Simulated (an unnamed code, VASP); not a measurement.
# Al4Si: VASP beside the unnamed code

The input INCAR:

```
PREC     = Accurate       # precision mode
ENCUT    = 520            # plane-wave cutoff, eV
EDIFF    = 1E-7           # SCF threshold, eV
ISMEAR   = -1             # smearing method
SIGMA    = 0.08           # smearing width, eV
LREAL    = F              # projectors in reciprocal space
LASPH    = T              # aspherical terms in the spheres
NELM     = 80             # most SCF steps
ALGO     = Normal         # electronic algorithm
ISIF     = 2              # what is computed and relaxed
LWAVE    = F              # write WAVECAR
LCHARG   = F              # write CHGCAR
LDIPOL   = T            
IDIPOL   = 3            
DIPOL    = 0.5 0.5 0.500
GGA      = PE             # functional
NBANDS   = 16             # bands
```

KPOINTS

```
regular mesh
0
Gamma
  16 16 1
```

File POSCAR:

```
Al4Si
1.0
    2.8574853682      0.0000000000      0.0000000000
   -1.4287426841      2.4746549198      0.0000000000
    0.0000000000      0.0000000000     25.3325000000
Al Si
4 1
Direct
    0.8333333333      0.1666666667      0.3137545030
    0.1666666667      0.8333333333      0.4073592054
    0.8333333333      0.1666666667      0.5926407961
    0.1666666667      0.8333333333      0.6862454957
    0.5000000000      0.5000000000      0.4999999998
```

Input for the unnamed code:

```yaml
crystal:
  lattice:
    - [2.8574853682, 0.0, 0.0]
    - [-1.4287426841, 2.4746549198, 0.0]
    - [0.0, 0.0, 25.3325]
  atoms:
    - { symbol: Al, position: [0.8333333333, 0.1666666667, 0.313754503] }
    - { symbol: Al, position: [0.1666666667, 0.8333333333, 0.4073592054] }
    - { symbol: Si, position: [0.5, 0.5, 0.4999999998] }
    - { symbol: Al, position: [0.8333333333, 0.1666666667, 0.5926407961] }
    - { symbol: Al, position: [0.1666666667, 0.8333333333, 0.6862454957] }
kpoints:
  mp_grid: { grid: [16, 16, 1] }
scf:
  occupations: { method: fermi_dirac, width: 0.08 }
hamiltonian:
  xc: pbe
  pseudopotentials: { kind: paw }
output:
  forces: true
  stress: true
  eigenvalues: true
efield:
  axis: 3
  amplitude: 0
  dipole_correction: true
```

Alike in both runs: task single point; functional PBE; k mesh 16 × 16 × 1; occupations fermi-dirac, width 0.08 eV; no spin polarisation.

```csv
,VASP,unnamed code
version,VASP 6.6.1,unnamed code
potentials or method,"VASP PAW PBE potentials, release 64 (Al, Si)","PAW with the unnamed code's default frozen-core files, scalar-relativistic"
plane-wave cutoff (eV),520,420
valence electrons in the cell,16,16
```

```csv
,VASP,unnamed code,unnamed code less VASP
rms of the force components (eV/Å),0.122,0.122,-0.0001
```

The functional is the same, so the differences come from potentials, cutoffs and numerics.

Cost of the runs:

- unnamed code: 2.4 s of wall time on 2 threads of an Intel Xeon Platinum 8488C (Sapphire Rapids), started by `dft run input.yaml --threads 2 --pin off --max-ram 4096MiB --backend cpu --events-out ev --progress --plain --runs-dir out`.

Each time is that of a single run on a shared host, so it is rough. A run may also have computed things that aren't shown. The unnamed code was a development build.
